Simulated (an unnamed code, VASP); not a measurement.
## Mg: VASP beside the unnamed code

```xyz
2
Lattice="3.2093 0.0000 0.0000 -1.6046 2.7793 0.0000 0.0000 0.0000 5.2103" Properties=species:S:1:pos:R:3 pbc="T T T"
Mg    0.1061    1.9589    1.1526
Mg    1.6046    0.9264    3.9077
```

Alike in both runs: task single point; functional PBE; k mesh 18 × 18 × 10; occupations gaussian, width 0.15 eV; no spin polarisation.

|  | VASP | unnamed code |
| --- | --- | --- |
| version | VASP 6.6.1 | unnamed code |
| potentials or method | VASP PAW PBE potentials, release 64 (Mg) | scalar-relativistic, plane waves, PAW |
| plane-wave cutoff (eV) | 520 | 420 |
| valence electrons in the cell | 4 | 20 |

```csv
,VASP,unnamed code,unnamed code less VASP
gap on the k mesh at the Fermi level (eV),none,none,-
pressure (GPa),-0.2,-0.1,+0.12
"traceless stress, the component that is largest in VASP (GPa)",-0.42,-0.42,-0.001
rms of the force components (eV/Å),0.239,0.239,+0.0004
```

Atom by atom the forces differ by 0.000 eV/Å (rms over components). A gap of «none» marks a metal or a gap that the smearing closes. VASP's potentials hold 4 valence electrons a cell and the unnamed code's 20, so a difference there can come from the potentials and not from the codes.

Run times:

- unnamed code: 39 s of wall time on 1 thread of a virtual AMD Turin (Zen 5), started by `dft run input.yaml --threads 1 --pin off --max-ram 2560MiB --backend cpu --events-out ev --progress --plain --runs-dir out`.

Each run was timed once on a host shared with other jobs, which can slow it. A time includes anything else that the run computed. The unnamed code was a development build.
